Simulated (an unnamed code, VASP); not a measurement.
YTlO2 in VASP and in the unnamed code

The input INCAR:

```
SYSTEM = YTlO2
ALGO = Normal
EDIFF = 1E-7
ENCUT = 520
GGA = CA
ISIF = 2
ISMEAR = 0
LASPH = .TRUE.
LCHARG = .TRUE.
LELF = .TRUE.
LREAL = .FALSE.
LVHAR = .TRUE.
LWAVE = .FALSE.
NBANDS = 26
NELM = 80
PREC = Accurate
SIGMA = 0.05
```

File KPOINTS:

```
k-points
0
G
  9 9 9
  0 0 0
```

The input POSCAR:

```
YTlO2
1.0
    1.7562310296      1.0139604577      6.6630794191
   -1.7562310296      1.0139604577      6.6630794191
    0.0000000000     -2.0279209154      6.6630794191
Y Tl O
1 1 2
Direct
    0.5000000000      0.5000000000      0.5000000000
    0.0000000000      0.0000000000      0.0000000000
    0.7756830000      0.7756830000      0.7756830000
    0.2243170000      0.2243170000      0.2243170000
```

Input for the unnamed code:

```yaml
crystal:
  lattice:
    - [1.7562310296, 1.0139604577, 6.6630794191]
    - [-1.7562310296, 1.0139604577, 6.6630794191]
    - [0.0, -2.0279209154, 6.6630794191]
  atoms:
    - { symbol: "Y", position: [0.5, 0.5, 0.5] }
    - { symbol: Tl, position: [0.0, 0.0, 0.0] }
    - { symbol: O, position: [0.775683, 0.775683, 0.775683] }
    - { symbol: O, position: [0.224317, 0.224317, 0.224317] }
basis:
  ecutwfc: 420
kpoints:
  mp_grid: { grid: [9, 9, 9] }
hamiltonian:
  xc: lda
scf:
  occupations: { method: gaussian, width: 0.05 }
output:
  forces: true
  stress: true
  eigenvalues: true
```

Change from the starting cell: strain +0.0250 x Voigt [0, 0, 1, 0, 0, 0], atoms carried along.

Alike in both runs: task single point; functional LDA; k mesh 9 × 9 × 9; occupations gaussian, width 0.05 eV; no spin polarisation.

```csv
,VASP,unnamed code
version,VASP 6.6.1,unnamed code
potentials or method,"VASP PAW LDA potentials, release 64 (Y_sv, Tl_d, O)","scalar-relativistic, plane waves, PAW"
plane-wave cutoff (eV),520,420
valence electrons in the cell,36,36
```

|  | VASP | unnamed code | unnamed code less VASP |
| --- | --- | --- | --- |
| gap on the k mesh at the Fermi level (eV) | 1.55 | 1.55 | +0.005 |
| least direct gap on the mesh (eV) | 1.86 | 1.87 | +0.014 |
| pressure (GPa) | -9.8 | -9.9 | -0.13 |
| traceless stress, the component that is largest in VASP (GPa) | -0.99 | -0.97 | +0.020 |
| rms of the force components (eV/Å) | 0.212 | 0.217 | +0.0053 |

LDA's correlation is that of Perdew and Zunger in VASP and of Perdew and Wang (1992) in the unnamed code. Atom by atom the forces differ by 0.005 eV/Å (rms over components).

Spin-orbit coupling is off throughout.
